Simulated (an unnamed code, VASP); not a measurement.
**Mo in VASP and in the unnamed code**

The input INCAR:

```
SYSTEM = Mo
ALGO     = Normal         ! electronic algorithm
DIPOL    = 0.5 0.5 0.500
EDIFF    = 1E-7           ! SCF threshold, eV
ENCUT    = 520            ! plane-wave cutoff, eV
IDIPOL   = 3            
ISIF     = 2              ! what is computed and relaxed
ISMEAR   = -1             ! smearing method
LASPH    = .True.         ! aspherical terms in the spheres
LCHARG   = .True.         ! write CHGCAR
LDIPOL   = .True.       
LELF     = .True.         ! ELF
LREAL    = .False.        ! projectors in reciprocal space
LVACPOTAV= .True.       
LVHAR    = .True.       
LWAVE    = .False.        ! write WAVECAR
NBANDS   = 43             ! bands
NELM     = 100            ! most SCF steps
PREC     = Accurate       ! precision mode
SIGMA    = 0.08           ! smearing width, eV
```

File KPOINTS:

```
k-points
0
Gamma
  11 11 1
  0 0 0
```

The input POSCAR:

```
Mo
1.0
    4.3999059555      0.0000000000      0.0000000000
   -2.1999529778      3.8104303317      0.0000000000
    0.0000000000      0.0000000000     19.5925000000
Mo
5
Direct
    0.8333333333      0.1666666667      0.4215739449
    0.1666666667      0.8333333333      0.4572786045
    0.5000000000      0.5000000000      0.4999999999
    0.8333333333      0.1666666667      0.5427213955
    0.1666666667      0.8333333333      0.5784260552
```

Input for the unnamed code:

```yaml
crystal:
  lattice:
    - [4.3999059555, 0.0, 0.0]
    - [-2.1999529778, 3.8104303317, 0.0]
    - [0.0, 0.0, 19.5925]
  atoms:
    - { symbol: Mo, position: [0.8333333333, 0.1666666667, 0.4215739449] }
    - { symbol: Mo, position: [0.1666666667, 0.8333333333, 0.4572786045] }
    - { symbol: Mo, position: [0.5, 0.5, 0.4999999999] }
    - { symbol: Mo, position: [0.8333333333, 0.1666666667, 0.5427213955] }
    - { symbol: Mo, position: [0.1666666667, 0.8333333333, 0.5784260552] }
kpoints:
  mp_grid: { grid: [11, 11, 1] }
scf:
  occupations: { method: fermi_dirac, width: 0.08 }
hamiltonian:
  xc: lda
  pseudopotentials:
    kind: all_electron
    lapw: { basis_error: 0.001 }
    relativity: none
output:
  forces: true
  stress: true
  eigenvalues: true
efield:
  axis: 3
  amplitude: 0
  dipole_correction: true
```

Alike in both runs: task single point; functional LDA; k mesh 11 × 11 × 1; occupations fermi-dirac, width 0.08 eV; no spin polarisation.

|  | VASP | unnamed code |
| --- | --- | --- |
| version | VASP 6.6.1 | unnamed code |
| potentials or method | VASP PAW LDA potentials, release 64 (Mo_sv), cutoff 520 eV | all-electron LAPW, non-relativistic |

The unnamed code gave:

| Item | Value |
| --- | --- |
| rms of the force components (eV/Å) | 0.084 |

Which values does VASP return?

rms of the force components (eV/Å): 0.073.

LDA's correlation is that of Perdew and Zunger in VASP and of Perdew and Wang (1992) in the unnamed code. Atom by atom the forces differ by 0.010 eV/Å (rms over components). The unnamed code ran all-electron here, and VASP with PAW potentials.

Time and hardware:

- unnamed code: 145 s of wall time on 2 threads of an Intel Xeon Platinum 8375C (Ice Lake), started by `dft run input.yaml --threads 2 --pin off --max-ram 4096MiB --backend cpu --events-out ev --progress --plain --runs-dir out`.

Each run was timed once on a shared host, so it is rough. A time includes anything else that the run computed. The unnamed code was a development build. These times show the scale of the cost.
